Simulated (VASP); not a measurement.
Set up this calculation in VASP 6.6.1, as the native input.

| Item | Value |
| --- | --- |
| Task | single point |
| Functional | PBEsol |
| Potentials or basis | VASP PAW PBE potentials, release 64 (I) |
| Cutoff | 500 eV |
| k mesh | 8 × 8 × 11 |
| Occupations | fermi-dirac, width 0.15 eV |
| Spin | no spin polarisation |
| Dipole correction | no |
| Further INCAR settings | ALGO = Normal; EDIFF = 1e-06; NBANDS = 10 |

The structure of I lies in POSCAR:

```
I
1.0
    2.5383470000     -3.7066250000      0.0000000000
    2.5383470000      3.7066250000      0.0000000000
   -1.6208750000      0.0000000000      2.3810980000
I
1
Direct
    0.5000000000      0.5000000000      0.5000000000
```

One way to write it, as run:

INCAR

```
ALGO = Normal
EDIFF = 1E-6
ENCUT = 500
GGA = PS
GGA_COMPAT = False
ISIF = 2
ISMEAR = -1
LASPH = True
LCHARG = True
LELF = True
LREAL = False
LVHAR = True
LWAVE = False
NBANDS = 10
NELM = 120
PREC = Accurate
SIGMA = 0.15
```

KPOINTS

```
k-points
0
Gamma
  8 8 11
```

Potentials or basis: VASP PAW PBE potentials, release 64 (I).

The run is started by

```console
$ cat potpaw_PBE.64/I/POTCAR > POTCAR
$ mpirun -np 1 vasp_std > vasp.out
```

Results of the run:

The pressure is 0.0 GPa and the band gap on the k mesh is zero (an odd number of electrons rules out a gap without spin polarisation).

Caveat: the PAW data sets were made with another functional, which shifts forces and pressure a little; spin-orbit coupling is left out, which moves the levels of the heavy elements; an odd number of electrons without spin polarisation forces a metal; a magnetic or distorted state may lie lower.

Wall time 90 s on 1 thread of Intel Xeon 8481C, on a shared host, peak memory 0.23 GiB.
